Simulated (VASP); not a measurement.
Crystal: BeTe.

```
CELL_PARAMETERS angstrom
0.00000 2.77000 2.77000
2.77000 0.00000 2.77000
2.77000 2.77000 0.00000
ATOMIC_POSITIONS crystal
Be 0.00000 0.00000 0.00000
Te 0.75000 0.75000 0.75000
```

* Program: VASP 6.6.1
* Task: relaxation of cell and atoms
* Functional: PBEsol
* Potentials or basis: VASP PAW PBE potentials, release 64 (Be, Te)
* Cutoff: 600 eV
* k mesh: 14 × 14 × 14
* Occupations: fermi-dirac, width 0.1 eV
* Spin: no spin polarisation

At the start: pressure 2.5 GPa; volume 21.25 Å³/atom.

Problem. Where does the relaxation end?

Solution. Over 3 steps the energy falls by 6.4 meV/atom and the volume is 22.09 Å³/atom (+4.0 %); space group F-43m (No. 216, to 0.1 Å) before and after.

The path:
```csv
step,energy change (eV),largest force (eV/Å),pressure (GPa),volume (Å³)
1,0.0000,0.0000,2.53,42.51
2,-0.0121,0.0000,-0.55,44.61
3,-0.0129,0.0000,0.00,44.19
```

Final structure:
```
Be Te
1.0
     0.00000    2.80605    2.80605
     2.80605    0.00000    2.80605
     2.80605    2.80605    0.00000
Be Te
1 1
Cartesian
  0.0000 0.0000 0.0000
  4.2091 4.2091 4.2091
```

Caveat: the PAW data sets were made with another functional, which shifts forces and pressure a little.

The PBEsol cell relaxation behind this (2 atoms in its input) needed 48 s on one MPI rank of AMD EPYC 7R13 (Zen 3). Command: `mpirun -np 1 vasp_std > vasp.out`. The host was shared with other jobs, which can slow a run.
